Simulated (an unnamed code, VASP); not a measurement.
**Si4O7: VASP beside the unnamed code**

INCAR

```
  PREC = Accurate
  ENCUT = 520
  EDIFF = 1E-6
  ISMEAR = 0
  SIGMA = 0.05
  LREAL = False
  LASPH = True
  NELM = 80
  ALGO = Normal
  ISIF = 2
  LWAVE = False
  LCHARG = False
  GGA = PE
  NBANDS = 40
```

The input KPOINTS:

```
regular mesh
0
Gamma
  6 6 6
```

File POSCAR:

```
Si4O7
1.0
    0.0000000000      4.2357990674     -2.6899428419
    0.0000000000     -4.2357990674     -2.6899428419
   -4.2357990674      0.0000000000      2.6899428419
Si O
4 7
Direct
    0.2500000000      0.7500000000      0.5000000000
    0.7500000000      0.2500000000      0.5000000000
    0.0000000000      0.0000000000      1.0000000000
    0.5000000000      0.5000000000      1.0000000000
    1.0000000000      0.3069827092      0.3069827092
    0.5569827092      0.7500000000      0.8069827092
    0.0569827092      0.2500000000      0.8069827092
    0.0000000000      0.6930172908      0.6930172908
    0.4791330169      0.0482543227      0.5273873396
    0.9430172908      0.7500000000      0.1930172908
    0.4430172908      0.2500000000      0.1930172908
```

Input for the unnamed code:

```yaml
crystal:
  lattice:
    - [0.0, 4.2357990674, -2.6899428419]
    - [0.0, -4.2357990674, -2.6899428419]
    - [-4.2357990674, 0.0, 2.6899428419]
  atoms:
    - { symbol: Si, position: [0.25, 0.75, 0.5] }
    - { symbol: Si, position: [0.75, 0.25, 0.5] }
    - { symbol: Si, position: [0.0, 0.0, 1.0] }
    - { symbol: Si, position: [0.5, 0.5, 1.0] }
    - { symbol: O, position: [1.0, 0.3069827092, 0.3069827092] }
    - { symbol: O, position: [0.5569827092, 0.75, 0.8069827092] }
    - { symbol: O, position: [0.0569827092, 0.25, 0.8069827092] }
    - { symbol: O, position: [0.0, 0.6930172908, 0.6930172908] }
    - { symbol: O, position: [0.4791330169, 0.0482543227, 0.5273873396] }
    - { symbol: O, position: [0.9430172908, 0.75, 0.1930172908] }
    - { symbol: O, position: [0.4430172908, 0.25, 0.1930172908] }
basis:
  ecutwfc: 420
kpoints:
  mp_grid: { grid: [6, 6, 6] }
hamiltonian:
  xc: pbe
  pseudopotentials: { kind: paw, paw: { folder: soft_1 } }
scf:
  occupations: { method: gaussian, width: 0.05 }
output:
  forces: true
  stress: true
  eigenvalues: true
  write_density: true
  write_potential: true
  elf: true
  volumetric_format: npy
```

Change from the starting cell: O vacancy; atom 9 moved 0.375 of the way to it and -0.125 Å across, host rigid.

Alike in both runs: task single point; functional PBE; k mesh 6 × 6 × 6; occupations gaussian, width 0.05 eV; no spin polarisation.

|  | VASP | unnamed code |
| --- | --- | --- |
| version | VASP 6.6.1 | unnamed code |
| potentials or method | VASP PAW PBE potentials, release 64 (Si, O) | scalar-relativistic, plane waves, PAW |
| plane-wave cutoff (eV) | 520 | 420 |
| valence electrons in the cell | 58 | 58 |

```tsv
	VASP	unnamed code	unnamed code less VASP
gap on the k mesh at the Fermi level (eV)	0.14	0.15	+0.001
least direct gap on the mesh (eV)	0.69	0.68	-0.004
rms of the force components (eV/Å)	4.409	4.479	+0.0696
```

Atom by atom the forces differ by 0.073 eV/Å (rms over components).

Time and hardware:

|  | VASP | unnamed code |
| --- | --- | --- |
| wall time | not given | 12 s |
| run on | 1 core | 4 threads |
| processor | Intel Xeon 6975P-C (Granite Rapids) | Arm Neoverse V1 |
| launch command | `mpirun -np 1 vasp_std > vasp.out` | `dft run input.yaml --threads 4 --pin off --max-ram 8192MiB --backend cpu --events-out ev --progress --plain --runs-dir out` |

Each time is that of a single run on a shared host, so it is rough. A run may also have computed things that aren't shown. The unnamed code was a development build.
